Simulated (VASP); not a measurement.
## MgO: single point with PBE+D3(BJ)

System: MgO, a slab with vacuum.

```
CELL_PARAMETERS angstrom
3.29452 0.00000 0.00000
-1.64726 2.85314 0.00000
0.00000 0.00000 17.50000
ATOMIC_POSITIONS crystal
Mg 0.33333 0.66667 0.25714
Mg 0.66667 0.33333 0.48686
O 0.66667 0.33333 0.25714
O 0.33333 0.66667 0.48686
```

This cell differs from its parent crystal: layers slid over each other.

```
Program                : VASP 6.6.1
Task                   : single point
Functional             : PBE
Dispersion             : D3(BJ)
Potentials or basis    : VASP PAW PBE potentials, release 64 (Mg, O)
Cutoff                 : 520 eV
k mesh                 : 9 × 9 × 1
Occupations            : gaussian, width 0.05 eV
Spin                   : no spin polarisation
Dipole correction      : yes
Further INCAR settings : ALGO = Normal; EDIFF = 1e-06; NBANDS = 16; NELMDL = -8
```

* Largest force: 0.153 eV/Å
* Band gap on the k mesh: 3.04 eV (least direct gap 3.35 eV)
* Dispersion energy per atom: -0.107 eV

Forces on the atoms (eV/Å):
```
Mg   0.000  0.000  0.153
Mg   0.000  0.000 -0.153
O    0.000  0.000  0.013
O    0.000  0.000 -0.013
```

Levels at points of the mesh, in eV from the valence-band top:
| k point | band 6 | band 7 | band 8 | band 9 | band 10 | band 11 |
| --- | --- | --- | --- | --- | --- | --- |
| (0.00, 0.00, 0.00) | -0.32 | -0.31 | -0.31 | 3.04 | 4.12 | 5.17 |

Run time: 80 s on 1 thread of Intel Xeon 8481C (shared host), peak memory 0.32 GiB.

Caveat: the cell differs from its parent crystal (layers slid over each other).
